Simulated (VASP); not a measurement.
# SmO3 (Im-3m) in VASP: further runs, part 2 of 2

VASP 6.6.1. The steps go on from the part before.

## (3) Single point, PBE

This run uses another cell than the first one, of 14.52 Å³/atom.

Input file INCAR:

```
SYSTEM = SmO3
PREC = Accurate
ENCUT = 600
EDIFF = 1E-6
ISMEAR = 0
SIGMA = 0.1
LREAL = .False.
LASPH = .True.
NELM = 200
ALGO = Normal
ISIF = 2
LWAVE = .False.
LCHARG = .False.
GGA = PE
NBANDS = 22
GGA_COMPAT = .False.
LMAXMIX = 6
```

Input file KPOINTS:

```
regular mesh
0
Gamma
  6 6 6
  0 0 0
```

Input file POSCAR:

```
SmO3
1.0
   -2.4395013600      2.4395013600      2.4395013600
    2.4395013600     -2.4395013600      2.4395013600
    2.4395013600      2.4395013600     -2.4395013600
Sm O
1 3
Direct
    0.0000000000      0.0000000000      0.0000000000
    0.0000000000      0.5000000000      0.5000000000
    0.5000000000      0.0000000000      0.5000000000
    0.5000000000      0.5000000000      0.0000000000
```

Potentials or basis: VASP PAW PBE potentials, release 64 (Sm_3, O), 4f in core.

Launch:

```sh
> cat potpaw_PBE.64/Sm_3/POTCAR potpaw_PBE.64/O/POTCAR > POTCAR
> mpirun -np 1 vasp_std > vasp.out
```

Wall time 17 s (1 thread of AMD EPYC 9R45 (Zen 5), shared host); peak memory 0.18 GiB.

Results (log left out):

| Item | Value |
| --- | --- |
| Free energy | -24.8693 eV |
| Pressure | -12.6 GPa |
| Band gap on the k mesh | zero (an odd number of electrons rules out a gap without spin polarisation) |

Levels at points of the mesh, in eV from the Fermi level:
```
           k point  band 10  band 11  band 12  band 13  band 14  band 15  band 16  band 17  band 18  band 19
(0.00, 0.00, 0.00)    -3.24    -1.46    -1.46    -1.46     0.74     0.74     0.74     3.44     3.44     3.44
(0.50, 0.00, 0.00)    -3.14    -1.78    -1.59    -1.46    -1.43    -1.13     0.59     4.94     5.98     6.17
(0.50, 0.50, 0.50)    -3.64    -1.20    -1.20    -1.20     0.69     0.69     0.69     5.60     5.60     5.60
```

Caveat: the cell stands under tension; spin-orbit coupling is left out, which moves the levels of the heavy elements; the 4f electrons are frozen in the core, so they carry no moment and show no levels; an odd number of electrons without spin polarisation forces a metal; a magnetic or distorted state may lie lower; the run has no spin polarisation. Spin polarisation is off, so any magnetic state and its effect on volume and gap are missing.

## (4) Relaxation of cell and atoms, PBE

This run uses another cell than the first one, of 14.52 Å³/atom.

Input file INCAR:

```
PREC = Accurate
ENCUT = 600
EDIFF = 1E-7
ISMEAR = 0
SIGMA = 0.1
LREAL = False
LASPH = True
NELM = 200
ALGO = Normal
ISIF = 3
LWAVE = False
LCHARG = False
GGA = PE
IBRION = 2
NSW = 90
EDIFFG = -0.04
GGA_COMPAT = False
NELMIN = 4
LMAXMIX = 6
```

Input file KPOINTS:

```
Automatic mesh
0
Gamma
  6 6 6
```

POSCAR is that of step 3.

Launch:

```sh
> cat potpaw_PBE.64/Sm_3/POTCAR potpaw_PBE.64/O/POTCAR > POTCAR
> mpirun -np 1 vasp_std > vasp.out
```

Wall time 42 s (1 thread of AMD EPYC 9R45 (Zen 5), shared host); peak memory 0.19 GiB.

Results (log left out):

| Item | Value |
| --- | --- |
| Free energy | -25.1552 eV |
| Relaxed volume | 12.90 Å³/atom |
| Relaxed cell | a = 4.062 Å, b = 4.062 Å, c = 4.062 Å, α = 109.47°, β = 109.47°, γ = 109.47° |
| Space group after relaxing (to 0.1 Å) | Im-3m (No. 229) |
| Energy gained by relaxing | 71.5 meV/atom |
| Ionic steps | 3 |
| Pressure after relaxing | 0.0 GPa |
| Band gap on the k mesh | zero (an odd number of electrons rules out a gap without spin polarisation) |

Step by step:
| step | energy change (eV) | largest force (eV/Å) | pressure (GPa) | volume (Å³) |
| --- | --- | --- | --- | --- |
| 1 | 0.0000 | 0.0000 | -12.65 | 58.07 |
| 2 | -0.2213 | 0.0000 | 8.26 | 48.96 |
| 3 | -0.2859 | 0.0000 | -0.02 | 51.59 |

Final structure:
```yaml
crystal:
  lattice:
    - [-2.34521, 2.34521, 2.34521]
    - [2.34521, -2.34521, 2.34521]
    - [2.34521, 2.34521, -2.34521]
  atoms:
    - { symbol: Sm, position: [0.00000, 0.00000, 0.00000] }
    - { symbol: O, position: [0.00000, 0.50000, 0.50000] }
    - { symbol: O, position: [0.50000, 0.00000, 0.50000] }
    - { symbol: O, position: [0.50000, 0.50000, 0.00000] }
```

Levels at points of the mesh, in eV from the Fermi level:
```csv
k point,band 10,band 11,band 12,band 13,band 14,band 15,band 16,band 17,band 18
"(0.00, 0.00, 0.00)",-3.81,-1.50,-1.50,-1.50,0.89,0.89,0.89,3.41,3.41
"(0.50, 0.00, 0.00)",-3.63,-2.03,-1.83,-1.68,-1.45,-1.34,0.69,5.30,6.61
"(0.50, 0.50, 0.50)",-4.15,-1.21,-1.21,-1.21,0.81,0.81,0.81,6.03,6.03
```

Caveat: spin-orbit coupling is left out, which moves the levels of the heavy elements; the 4f electrons are frozen in the core, so they carry no moment and show no levels; an odd number of electrons without spin polarisation forces a metal; a magnetic or distorted state may lie lower; the run has no spin polarisation.

## (5) Single point, PBE

Input file INCAR:

```
PREC = Accurate
ENCUT = 600
EDIFF = 1E-6
ISMEAR = 0
SIGMA = 0.1
LREAL = False
LASPH = True
NELM = 200
ALGO = Normal
ISIF = 2
LWAVE = False
LCHARG = True
GGA = PE
LELF = True
LVHAR = True
NBANDS = 22
GGA_COMPAT = False
LMAXMIX = 6
```

Input file KPOINTS:

```
Automatic mesh
0
Gamma
  14 14 14
```

Input file POSCAR:

```
SmO3
1.0
   -2.3428037069      2.3428037069      2.3428037069
    2.3428037069     -2.3428037069      2.3428037069
    2.3428037069      2.3428037069     -2.3428037069
Sm O
1 3
Direct
    0.0000000000      0.0000000000      0.0000000000
    0.0000000000      0.5000000000      0.5000000000
    0.5000000000      0.0000000000      0.5000000000
    0.5000000000      0.5000000000      0.0000000000
```

Launch:

```sh
> cat potpaw_PBE.64/Sm_3/POTCAR potpaw_PBE.64/O/POTCAR > POTCAR
> mpirun -np 1 vasp_std > vasp.out
```

Run time: 59 s. Hardware: 1 thread of AMD EPYC 9R45 (Zen 5), shared host; peak memory 0.24 GiB.

Results (log left out):

```yaml
Free_energy: -25.0794 eV
Pressure: 0.8 GPa
Band_gap_on_the_k_mesh: zero (an odd number of electrons rules out a gap without spin polarisation)
```

Levels at points of the mesh, in eV from the Fermi level:
```tsv
k point	band 12	band 13	band 14	band 15	band 16	band 17
(0.00, 0.00, 0.00)	-1.50	-1.50	0.90	0.90	0.90	3.41
(0.50, 0.00, 0.00)	-1.84	-1.69	-1.45	-1.35	0.69	5.30
(0.50, 0.50, 0.50)	-1.22	-1.22	0.81	0.81	0.81	6.04
```

Caveat: spin-orbit coupling is left out, which moves the levels of the heavy elements; the 4f electrons are frozen in the core, so they carry no moment and show no levels; an odd number of electrons without spin polarisation forces a metal; a magnetic or distorted state may lie lower; the run has no spin polarisation. With open d or f shells a metallic result of PBE can be an artefact of self-interaction; +U or a hybrid may open a gap.

## (6) Relaxation of cell and atoms, PBE

Input file INCAR:

```
  PREC = Accurate
  ENCUT = 600
  EDIFF = 1E-7
  ISMEAR = 0
  SIGMA = 0.1
  LREAL = False
  LASPH = True
  NELM = 200
  ALGO = Normal
  ISIF = 3
  LWAVE = False
  LCHARG = False
  GGA = PE
  IBRION = 2
  NSW = 100
  EDIFFG = -0.01
  GGA_COMPAT = False
  NELMIN = 4
  LMAXMIX = 6
```

Input file KPOINTS:

```
regular mesh
0
Gamma
  14 14 14
```

Input file POSCAR:

```
SmO3
1.0
   -2.3413207377      2.3413207377      2.3413207377
    2.3413207377     -2.3413207377      2.3413207377
    2.3413207377      2.3413207377     -2.3413207377
Sm O
1 3
Direct
    0.0000000000      0.0000000000      0.0000000000
    0.0000000000      0.5000000000      0.5000000000
    0.5000000000      0.0000000000      0.5000000000
    0.5000000000      0.5000000000      0.0000000000
```

Potentials or basis: VASP PAW PBE potentials, release 64 (Sm_3, O), 4f in core.

Launch:

```sh
> cat potpaw_PBE.64/Sm_3/POTCAR potpaw_PBE.64/O/POTCAR > POTCAR
> mpirun -np 1 vasp_std > vasp.out
```

Run time: 1.9 min. Hardware: 1 thread of AMD EPYC 9R45 (Zen 5), shared host; peak memory 0.23 GiB.

Results (log left out):

```yaml
Free_energy: -25.0799 eV
Relaxed_volume: 12.93 Å³/atom
Relaxed_cell: a = 4.065 Å, b = 4.065 Å, c = 4.065 Å, α = 109.47°, β = 109.47°, γ = 109.47°
Space_group_after_relaxing_to_0.1_Å: Im-3m (No. 229)
Energy_gained_by_relaxing: 0.3 meV/atom
Ionic_steps: 3
Pressure_after_relaxing: 0.0 GPa
Band_gap_on_the_k_mesh: zero (an odd number of electrons rules out a gap without spin polarisation)
```

Step by step:
| step | energy change (eV) | largest force (eV/Å) | pressure (GPa) | volume (Å³) |
| --- | --- | --- | --- | --- |
| 1 | 0.0000 | 0.0000 | 1.04 | 51.34 |
| 2 | -0.0008 | 0.0000 | -0.63 | 51.96 |
| 3 | -0.0012 | 0.0000 | 0.00 | 51.72 |

Final structure:
```cif
data_structure
_symmetry_space_group_name_H-M 'P 1'
_symmetry_Int_Tables_number 1
_cell_length_a 4.0653
_cell_length_b 4.0653
_cell_length_c 4.0653
_cell_angle_alpha 109.471
_cell_angle_beta 109.471
_cell_angle_gamma 109.471
_cell_volume 51.72
loop_
_atom_site_label
_atom_site_type_symbol
_atom_site_fract_x
_atom_site_fract_y
_atom_site_fract_z
_atom_site_occupancy
Sm1 Sm 0.00000 0.00000 0.00000 1
O1 O 0.00000 0.50000 0.50000 1
O2 O 0.50000 0.00000 0.50000 1
O3 O 0.50000 0.50000 0.00000 1
```

Levels at points of the mesh, in eV from the Fermi level:
| k point | band 10 | band 11 | band 12 | band 13 | band 14 | band 15 | band 16 | band 17 | band 18 |
| --- | --- | --- | --- | --- | --- | --- | --- | --- | --- |
| (0.00, 0.00, 0.00) | -3.80 | -1.50 | -1.50 | -1.50 | 0.89 | 0.89 | 0.89 | 3.41 | 3.41 |
| (0.50, 0.00, 0.00) | -3.62 | -2.02 | -1.83 | -1.67 | -1.45 | -1.34 | 0.68 | 5.29 | 6.59 |
| (0.50, 0.50, 0.50) | -4.14 | -1.22 | -1.22 | -1.22 | 0.81 | 0.81 | 0.81 | 6.02 | 6.02 |

Caveat: spin-orbit coupling is left out, which moves the levels of the heavy elements; the 4f electrons are frozen in the core, so they carry no moment and show no levels; an odd number of electrons without spin polarisation forces a metal; a magnetic or distorted state may lie lower; the run has no spin polarisation. Spin polarisation is off, so any magnetic state and its effect on volume and gap are missing.

## (7) The runs side by side

| task | cell | k mesh | gap on the mesh (eV) | pressure (GPa) | relaxed volume (Å³/atom) |
| --- | --- | --- | --- | --- | --- |
| single point | a = 4.055 Å, angles 109.5°, 4 atoms | 6 × 6 × 6 | none | 0.8 | - |
| single point | a = 4.225 Å, angles 109.5°, 4 atoms | 6 × 6 × 6 | none | -12.6 | - |
| relaxation of cell and atoms | relaxed from a = 4.225 Å, angles 109.5°, 4 atoms | 6 × 6 × 6 | none | 0.0 | 12.90 |
| single point | a = 4.058 Å, angles 109.5°, 4 atoms | 14 × 14 × 14 | none | 0.8 | - |
| relaxation of cell and atoms | relaxed from a = 4.055 Å, angles 109.5°, 4 atoms | 14 × 14 × 14 | none | 0.0 | 12.93 |

Alike in all rows: level PBE; potentials or basis VASP PAW PBE potentials, release 64 (Sm_3, O), 4f in core; no spin polarisation; cutoff (eV) 600; smearing gaussian 0.1 eV.

Caveats: spin-orbit coupling is left out, which moves the levels of the heavy elements; the 4f electrons are frozen in the core, so they carry no moment and show no levels; an odd number of electrons without spin polarisation forces a metal; a magnetic or distorted state may lie lower; the run has no spin polarisation; the cell stands under tension (at least some runs).

Absolute energies hang on the potentials; compare differences alone.
